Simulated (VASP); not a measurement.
# CdPtC6N6 (Fm-3m) in VASP: settings compared

Aim: see how the results for CdPtC6N6 move with the level of theory and the settings. Levels: PBE, LDA. Tasks: electric field gradients.

Program: VASP 6.6.1. These are calculated values, not measurements. Logs are shortened: lines on timing, memory, paths and dates and some standing lists are left out, and cuts for length are marked.

### Step 1. The cell of the first run

Symmetry: Fm-3m, No. 225, cubic system. The conventional cell has a = 10.929 Å, b = 10.929 Å, c = 10.929 Å, α = 90.00°, β = 90.00°, γ = 90.00°. Within 3.1 Å of Cd (site symmetry m-3m) lie 6 N at 2.35 Å. Within 2.7 Å of Pt (site symmetry m-3m) lie 6 C at 2.03 Å. C (site symmetry 4mm) has 1 N at 1.09 Å within 1.5 Å. Within 1.5 Å of N (site symmetry 4mm) lie 1 C at 1.09 Å.

### Step 2. Electric field gradients, PBE

INCAR

```
ALGO = Normal
EDIFF = 1E-8
ENCUT = 520
GGA = PE
ISIF = 2
ISMEAR = -1
LASPH = True
LCHARG = False
LEFG = True
LREAL = False
LWAVE = False
NBANDS = 51
NELM = 60
PREC = Accurate
SIGMA = 0.05
```

KPOINTS

```
k-points
0
Gamma
  5 5 5
```

POSCAR

```
CdPtC6N6
1.0
    0.0000000000      5.4645000000      5.4645000000
    5.4645000000      0.0000000000      5.4645000000
    5.4645000000      5.4645000000      0.0000000000
Cd Pt C N
1 1 6 6
Direct
    0.5000000000      0.5000000000      0.5000000000
    0.0000000000      0.0000000000      0.0000000000
    0.1855000000      0.1855000000      0.8145000000
    0.8145000000      0.8145000000      0.1855000000
    0.8145000000      0.1855000000      0.1855000000
    0.1855000000      0.8145000000      0.8145000000
    0.1855000000      0.8145000000      0.1855000000
    0.8145000000      0.1855000000      0.8145000000
    0.2854000000      0.2854000000      0.7146000000
    0.7146000000      0.7146000000      0.2854000000
    0.7146000000      0.2854000000      0.2854000000
    0.2854000000      0.7146000000      0.7146000000
    0.2854000000      0.7146000000      0.2854000000
    0.7146000000      0.2854000000      0.7146000000
```

Potentials or basis: VASP PAW PBE potentials, release 64 (Cd, Pt, C, N).

Started as:

```bash
$ cat potpaw_PBE.64/Cd/POTCAR potpaw_PBE.64/Pt/POTCAR potpaw_PBE.64/C/POTCAR potpaw_PBE.64/N/POTCAR > POTCAR
$ mpirun -np 1 vasp_std > vasp.out
```

OUTCAR:

```text
EDIFF = 1E-8
   ENCUT = 520
   GGA = PE
   ISIF = 2
   ISMEAR = -1
   LASPH = True
   LREAL = False
   NELM = 60
   PREC = Accurate

 ion  position               nearest neighbor table
   1  0.500  0.500  0.500-   9 2.35  10 2.35  11 2.35  12 2.35  13 2.35  14 2.35
   2  0.000  0.000  0.000-   3 2.03   4 2.03   5 2.03   6 2.03   7 2.03   8 2.03
   3  0.185  0.185  0.815-   9 1.09   2 2.03
   4  0.815  0.815  0.185-  10 1.09   2 2.03
   5  0.815  0.185  0.185-  11 1.09   2 2.03
   6  0.185  0.815  0.815-  12 1.09   2 2.03
   7  0.185  0.815  0.185-  13 1.09   2 2.03
   8  0.815  0.185  0.815-  14 1.09   2 2.03
   9  0.285  0.285  0.715-   3 1.09   1 2.35
  10  0.715  0.715  0.285-   4 1.09   1 2.35
  11  0.715  0.285  0.285-   5 1.09   1 2.35
  12  0.285  0.715  0.715-   6 1.09   1 2.35
  13  0.285  0.715  0.285-   7 1.09   1 2.35
  14  0.715  0.285  0.715-   8 1.09   1 2.35

  LATTYP: Found a face centered cubic cell.
 ALAT       =    10.9290000000

  Lattice vectors:

 A1 = (   0.0000000000,   5.4645000000,   5.4645000000)
 A2 = (   5.4645000000,   0.0000000000,   5.4645000000)
 A3 = (   5.4645000000,   5.4645000000,   0.0000000000)

Analysis of symmetry for initial positions (statically):
=====================================================================
 Subroutine PRICEL returns:
 Original cell was already a primitive cell.

 Routine SETGRP: Setting up the symmetry group for a
 face centered cubic supercell.

 Subroutine GETGRP returns: Found 48 space group operations
 (whereof 48 operations were pure point group operations)
 out of a pool of 48 trial point group operations.

The static configuration has the point symmetry O_h .

Analysis of symmetry for dynamics (positions and initial velocities):
=====================================================================
 Subroutine PRICEL returns:
 Original cell was already a primitive cell.

 Routine SETGRP: Setting up the symmetry group for a
 face centered cubic supercell.

 Subroutine GETGRP returns: Found 48 space group operations
 (whereof 48 operations were pure point group operations)
 out of a pool of 48 trial point group operations.

The dynamic configuration has the point symmetry O_h .

 Subroutine INISYM returns: Found 48 space group operations
 (whereof 48 operations are pure point group operations),
 and found     1 'primitive' translations

----------------------------------------------------------------------------------------

                                     Primitive cell

  volume of cell :     326.3482

  direct lattice vectors                    reciprocal lattice vectors
     0.000000000  5.464500000  5.464500000    -0.091499680  0.091499680  0.091499680
     5.464500000  0.000000000  5.464500000     0.091499680 -0.091499680  0.091499680
     5.464500000  5.464500000  0.000000000     0.091499680  0.091499680 -0.091499680

  length of vectors
     7.727970012  7.727970012  7.727970012     0.158482094  0.158482094  0.158482094

  position of ions in fractional coordinates (direct lattice)
     0.500000000  0.500000000  0.500000000
     0.000000000  0.000000000  0.000000000
     0.185500000  0.185500000  0.814500000
     0.814500000  0.814500000  0.185500000
     0.814500000  0.185500000  0.185500000
     0.185500000  0.814500000  0.814500000
     0.185500000  0.814500000  0.185500000
     0.814500000  0.185500000  0.814500000
     0.285400000  0.285400000  0.714600000
     0.714600000  0.714600000  0.285400000
     0.714600000  0.285400000  0.285400000
     0.285400000  0.714600000  0.714600000
     0.285400000  0.714600000  0.285400000
     0.714600000  0.285400000  0.714600000

  ion indices of the primitive-cell ions
   primitive index   ion index
                 1           1
                 2           2
                 3           3
                 4           4
[... 92 lines left out ...]
   GGA     = PE    functional components
[... 5 lines left out ...]
 non-spin polarized calculation
  energy-cutoff  :      520.00
  volume of cell :      326.35
 maximum number of plane-waves:      8802
 NGX is ok and might be reduce to    60
   NGX = 29   NGY = 29   NGZ = 29

 number of electron      76.0000004 magnetization

 Free energy of the ion-electron system (eV)
  ---------------------------------------------------
  ext. energy  EPLUGINS =         0.00000000
  ---------------------------------------------------
  free energy    TOTEN  =      -105.41135611 eV

  energy without entropy =     -105.41135611  energy(sigma->0) =     -105.41135611

 E-fermi :  -3.0280     XC(G=0):  -6.4267

 val. band max:       -4.2235966667   @ k =  -0.4000   0.2000   0.0000
 cond. band min:       1.3094774909   @ k =   0.4000   0.4000   0.0000
 fundamental gap:      5.5330741576
 Fermi energy:        -3.0280111904

 k-point     1 :       0.0000    0.0000    0.0000
  band No.  band energies     occupation
      1     -20.0254      2.00000
      2     -19.8985      2.00000
      3     -19.8985      2.00000
      4     -19.8985      2.00000
      5     -19.8727      2.00000
      6     -19.8727      2.00000
[... 519 lines left out ...]
     49       3.9936      0.00000
     50       4.1308      0.00000
 [bands above 50 left out]

------------------------ aborting loop because EDIFF is reached ----------------------------------------

  FORCE on cell =-STRESS in cart. coord.  units (eV):
  Direction    XX          YY          ZZ          XY          YZ          ZX
  --------------------------------------------------------------------------------------
  -------------------------------------------------------------------------------------
  Total       22.5345128     22.5345128     22.5345128      0.0000000      0.0000000     -0.0000000
  in kB      110.6311606    110.6311606    110.6311606      0.0000000      0.0000000     -0.0000000
  external PRESSURE =     110.6311606 kB  Pullay stress =       0.0000000 kB

 VOLUME and BASIS-vectors are now :
 -----------------------------------------------------------------------------
  energy-cutoff  :      520.00
  volume of cell :      326.35
      direct lattice vectors                 reciprocal lattice vectors
     0.000000000  5.464500000  5.464500000    -0.091499680  0.091499680  0.091499680
     5.464500000  0.000000000  5.464500000     0.091499680 -0.091499680  0.091499680
     5.464500000  5.464500000  0.000000000     0.091499680  0.091499680 -0.091499680

 POSITION                                       TOTAL-FORCE (eV/Angst)
 -----------------------------------------------------------------------------------
      5.46450      5.46450      5.46450        -0.000000      0.000000     -0.000000
      0.00000      0.00000      0.00000        -0.000000      0.000000     -0.000000
      5.46450      5.46450      2.02733        -0.000000      0.000000    -10.842829
      5.46450      5.46450      8.90167        -0.000000      0.000000     10.842829
      2.02733      5.46450      5.46450       -10.842829      0.000000     -0.000000
      8.90167      5.46450      5.46450        10.842829      0.000000     -0.000000
      5.46450      2.02733      5.46450        -0.000000    -10.842829     -0.000000
      5.46450      8.90167      5.46450        -0.000000     10.842829     -0.000000
      5.46450      5.46450      3.11914        -0.000000      0.000000     10.564526
      5.46450      5.46450      7.80986        -0.000000      0.000000    -10.564526
      3.11914      5.46450      5.46450        10.564526      0.000000     -0.000000
      7.80986      5.46450      5.46450       -10.564526      0.000000     -0.000000
      5.46450      3.11914      5.46450        -0.000000     10.564526     -0.000000
      5.46450      7.80986      5.46450        -0.000000    -10.564526     -0.000000
 -----------------------------------------------------------------------------------
    total drift:                               -0.000000     -0.000000     -0.000000

  FREE ENERGIE OF THE ION-ELECTRON SYSTEM (eV)
  ---------------------------------------------------
  free  energy   TOTEN  =      -105.4113561087 eV

  energy  without entropy=     -105.4113561087  energy(sigma->0) =     -105.41135611

 Electric field gradients (V/A^2)
---------------------------------------------------------------------
 ion       V_xx      V_yy      V_zz      V_xy      V_xz      V_yz
---------------------------------------------------------------------
   1      -0.000     0.000     0.000     0.002     0.002     0.002
   2      -0.000     0.000     0.000     0.001     0.001     0.001
   3      26.886    26.886   -53.773    -0.000     0.000     0.000
   4      26.886    26.886   -53.773    -0.000     0.000     0.000
   5     -53.773    26.886    26.886     0.000     0.000    -0.000
   6     -53.773    26.886    26.886     0.000     0.000    -0.000
   7      26.886   -53.773    26.886     0.000    -0.000     0.000
   8      26.886   -53.773    26.886     0.000    -0.000     0.000
   9      43.759    43.759   -87.519    -0.000     0.000     0.000
  10      43.759    43.759   -87.519    -0.000     0.000     0.000
  11     -87.519    43.759    43.759     0.000     0.000    -0.000
  12     -87.519    43.759    43.759     0.000     0.000    -0.000
  13      43.759   -87.519    43.759     0.000    -0.000     0.000
  14      43.759   -87.519    43.759     0.000    -0.000     0.000
---------------------------------------------------------------------

 Electric field gradients after diagonalization (V/A^2)
 (convention: |V_zz| > |V_xx| > |V_yy|)
----------------------------------------------------------------------
 ion       V_xx      V_yy      V_zz     asymmetry (V_yy - V_xx)/ V_zz
----------------------------------------------------------------------
   1      -0.002    -0.002     0.005       0.000
   2      -0.001    -0.001     0.001       0.000
   3      26.886    26.886   -53.773       0.000
   4      26.886    26.886   -53.773       0.000
   5      26.886    26.886   -53.773       0.000
   6      26.886    26.886   -53.773       0.000
   7      26.886    26.886   -53.773       0.000
   8      26.886    26.886   -53.773       0.000
   9      43.760    43.759   -87.519       0.000
  10      43.760    43.759   -87.519       0.000
  11      43.760    43.759   -87.519       0.000
  12      43.760    43.759   -87.519       0.000
  13      43.760    43.759   -87.519       0.000
  14      43.760    43.759   -87.519       0.000
----------------------------------------------------------------------

           NMR quadrupolar parameters

 Cq : quadrupolar parameter    Cq=e*Q*V_zz/h
 eta: asymmetry parameters     (V_yy - V_xx)/ V_zz
 Q  : nuclear electric quadrupole moment in mb (millibarn)
----------------------------------------------------------------------
 ion       Cq(MHz)       eta       Q (mb)
----------------------------------------------------------------------
   1       0.000       0.000       1.000
   2       0.000       0.000       1.000
   3      -0.130       0.000       1.000
   4      -0.130       0.000       1.000
   5      -0.130       0.000       1.000
   6      -0.130       0.000       1.000
   7      -0.130       0.000       1.000
   8      -0.130       0.000       1.000
   9      -0.212       0.000       1.000
  10      -0.212       0.000       1.000
  11      -0.212       0.000       1.000
  12      -0.212       0.000       1.000
  13      -0.212       0.000       1.000
  14      -0.212       0.000       1.000
----------------------------------------------------------------------
```

It took 6 min on 1 thread of AMD EPYC 7R43 (Zen 3), shared host; peak memory 0.55 GiB.

What came out:

```
Free energy                             : -105.4114 eV
Pressure                                : 11.1 GPa
Largest force                           : 10.843 eV/Å
Band gap on the k mesh                  : 5.53 eV (least direct gap 5.65 eV)
Largest electric field gradient by atom : Cd +0.0; Pt -0.0; C -53.8; N -87.5 V/Å²
```

Forces on the atoms (eV/Å):
```
Cd    0.000   0.000   0.000
Pt    0.000   0.000   0.000
C     0.000   0.000 -10.843
C     0.000   0.000  10.843
C   -10.843   0.000   0.000
C    10.843   0.000   0.000
C     0.000 -10.843   0.000
C     0.000  10.843   0.000
N     0.000   0.000  10.565
N     0.000   0.000 -10.565
N    10.565   0.000   0.000
N   -10.565   0.000   0.000
N     0.000  10.565   0.000
N     0.000 -10.565   0.000
```

Electric field gradients, principal values (V/Å²):
```tsv
atom	least	middle	greatest (by size)
1 Cd	-0.002	-0.002	0.005
2 Pt	-0.001	-0.001	0.001
3 C	26.886	26.886	-53.773
4 C	26.886	26.886	-53.773
5 C	26.886	26.886	-53.773
6 C	26.886	26.886	-53.773
7 C	26.886	26.886	-53.773
8 C	26.886	26.886	-53.773
9 N	43.759	43.760	-87.519
10 N	43.759	43.760	-87.519
11 N	43.759	43.760	-87.519
12 N	43.759	43.760	-87.519
13 N	43.759	43.760	-87.519
14 N	43.759	43.760	-87.519
```

Caveat: the cell stands under pressure; without QUAD_EFG the Cq values of the log hold for a quadrupole moment of 1 mb, not for the nuclei; spin-orbit coupling is left out, which moves the levels of the heavy elements; an odd mesh through Γ misses points on the zone boundary, where band edges can lie; forces of over 1 eV/Å act on the atoms, so gaps and moduli don't describe the material at rest.

### Step 3. Electric field gradients, LDA

INCAR

```
SYSTEM = CdPtC6N6
  PREC = Accurate
  ENCUT = 520
  EDIFF = 1E-8
  ISMEAR = -1
  SIGMA = 0.05
  LREAL = .False.
  LASPH = .True.
  NELM = 100
  ALGO = Normal
  ISIF = 2
  LWAVE = .False.
  LCHARG = .False.
  GGA = CA
  LEFG = .True.
  NBANDS = 51
```

KPOINTS

```
Automatic mesh
0
Gamma
  5 5 5
  0 0 0
```

POSCAR

```
CdPtC6N6
1.0
    0.0000000000      5.4645000000      5.4645000000
    5.4645000000      0.0000000000      5.4645000000
    5.4645000000      5.4645000000      0.0000000000
Cd Pt C N
1 1 6 6
Direct
    0.5000000000      0.5000000000      0.5000000000
    0.0000000000      0.0000000000      0.0000000000
    0.1833881846      0.1833881846      0.8166118154
    0.8166118154      0.8166118154      0.1833881846
    0.8166118154      0.1833881846      0.1833881846
    0.1833881846      0.8166118154      0.8166118154
    0.1833881846      0.8166118154      0.1833881846
    0.8166118154      0.1833881846      0.8166118154
    0.2892475474      0.2892475474      0.7107524526
    0.7107524526      0.7107524526      0.2892475474
    0.7107524526      0.2892475474      0.2892475474
    0.2892475474      0.7107524526      0.7107524526
    0.2892475474      0.7107524526      0.2892475474
    0.7107524526      0.2892475474      0.7107524526
```

Potentials or basis: VASP PAW LDA potentials, release 64 (Cd, Pt, C, N).

Started as:

```bash
$ cat potpaw_LDA.64/Cd/POTCAR potpaw_LDA.64/Pt/POTCAR potpaw_LDA.64/C/POTCAR potpaw_LDA.64/N/POTCAR > POTCAR
$ mpirun -np 1 vasp_std > vasp.out
```

OUTCAR:

```text
SYSTEM = CdPtC6N6
   PREC = Accurate
   ENCUT = 520
   EDIFF = 1E-8
   ISMEAR = -1
   LREAL = .False.
   LASPH = .True.
   NELM = 100
   ISIF = 2
   GGA = CA

 ion  position               nearest neighbor table
   1  0.500  0.500  0.500-   9 2.30  10 2.30  11 2.30  12 2.30  13 2.30  14 2.30
   2  0.000  0.000  0.000-   3 2.00   4 2.00   5 2.00   6 2.00   7 2.00   8 2.00
   3  0.183  0.183  0.817-   9 1.16   2 2.00
   4  0.817  0.817  0.183-  10 1.16   2 2.00
   5  0.817  0.183  0.183-  11 1.16   2 2.00
   6  0.183  0.817  0.817-  12 1.16   2 2.00
   7  0.183  0.817  0.183-  13 1.16   2 2.00
   8  0.817  0.183  0.817-  14 1.16   2 2.00
   9  0.289  0.289  0.711-   3 1.16   1 2.30
  10  0.711  0.711  0.289-   4 1.16   1 2.30
  11  0.711  0.289  0.289-   5 1.16   1 2.30
  12  0.289  0.711  0.711-   6 1.16   1 2.30
  13  0.289  0.711  0.289-   7 1.16   1 2.30
  14  0.711  0.289  0.711-   8 1.16   1 2.30

[... 799 lines left out ...]
   1      -0.002    -0.002     0.005       0.000
   2      -0.001    -0.001     0.001       0.000
   3      25.737    25.737   -51.474       0.000
   4      25.737    25.737   -51.474       0.000
   5      25.737    25.737   -51.474       0.000
   6      25.737    25.737   -51.474       0.000
   7      25.737    25.737   -51.474       0.000
   8      25.737    25.737   -51.474       0.000
   9      35.360    35.360   -70.720       0.000
  10      35.360    35.360   -70.720       0.000
  11      35.360    35.360   -70.720       0.000
  12      35.360    35.360   -70.720       0.000
  13      35.360    35.360   -70.720       0.000
  14      35.360    35.360   -70.720       0.000
----------------------------------------------------------------------

           NMR quadrupolar parameters

 Cq : quadrupolar parameter    Cq=e*Q*V_zz/h
 eta: asymmetry parameters     (V_yy - V_xx)/ V_zz
 Q  : nuclear electric quadrupole moment in mb (millibarn)
----------------------------------------------------------------------
 ion       Cq(MHz)       eta       Q (mb)
----------------------------------------------------------------------
   1       0.000       0.000       1.000
   2       0.000       0.000       1.000
   3      -0.124       0.000       1.000
   4      -0.124       0.000       1.000
   5      -0.124       0.000       1.000
   6      -0.124       0.000       1.000
   7      -0.124       0.000       1.000
   8      -0.124       0.000       1.000
   9      -0.171       0.000       1.000
  10      -0.171       0.000       1.000
  11      -0.171       0.000       1.000
  12      -0.171       0.000       1.000
  13      -0.171       0.000       1.000
  14      -0.171       0.000       1.000
----------------------------------------------------------------------
```

stdout:

```text
POSCAR found type information on POSCAR CdPtC N
 POSCAR found :  4 types and      14 ions
 scaLAPACK will be used
 LDA part: xc-table for (Slater(with rela. corr.)+CA(PZ))
 , standard interpolation
 POSCAR, INCAR and KPOINTS ok, starting setup
 FFT: planning ... GRIDC
 FFT: planning ... GRID_SOFT
 FFT: planning ... GRID
 WAVECAR not read
 entering main loop
ion   1

ion   2

ion   3

ion   4

ion   5

ion   6

ion   7

ion   8

ion   9

ion  10

ion  11

ion  12

ion  13

ion  14
```

Run time: 6.2 min. Hardware: 1 thread of AMD EPYC 7R43 (Zen 3), shared host; peak memory 0.44 GiB.

What came out:

* Free energy: -117.1822 eV
* Pressure: -1.4 GPa
* Largest force: 0.150 eV/Å
* Band gap on the k mesh: 5.28 eV (least direct gap 5.42 eV)
* Largest electric field gradient by atom: Cd +0.0; Pt -0.0; C -51.5; N -70.7 V/Å²

Forces on the atoms (eV/Å):
```
Cd   0.000  0.000  0.000
Pt   0.000  0.000  0.000
C    0.000  0.000 -0.150
C    0.000  0.000  0.150
C   -0.150  0.000  0.000
C    0.150  0.000  0.000
C    0.000 -0.150  0.000
C    0.000  0.150  0.000
N    0.000  0.000 -0.036
N    0.000  0.000  0.036
N   -0.036  0.000  0.000
N    0.036  0.000  0.000
N    0.000 -0.036  0.000
N    0.000  0.036  0.000
```

Electric field gradients, principal values (V/Å²):
| atom | least | middle | greatest (by size) |
| --- | --- | --- | --- |
| 1 Cd | -0.002 | -0.002 | 0.005 |
| 2 Pt | -0.001 | -0.001 | 0.001 |
| 3 C | 25.737 | 25.737 | -51.474 |
| 4 C | 25.737 | 25.737 | -51.474 |
| 5 C | 25.737 | 25.737 | -51.474 |
| 6 C | 25.737 | 25.737 | -51.474 |
| 7 C | 25.737 | 25.737 | -51.474 |
| 8 C | 25.737 | 25.737 | -51.474 |
| 9 N | 35.360 | 35.360 | -70.720 |
| 10 N | 35.360 | 35.360 | -70.720 |
| 11 N | 35.360 | 35.360 | -70.720 |
| 12 N | 35.360 | 35.360 | -70.720 |
| 13 N | 35.360 | 35.360 | -70.720 |
| 14 N | 35.360 | 35.360 | -70.720 |

Caveat: without QUAD_EFG the Cq values of the log hold for a quadrupole moment of 1 mb, not for the nuclei; spin-orbit coupling is left out, which moves the levels of the heavy elements; an odd mesh through Γ misses points on the zone boundary, where band edges can lie.
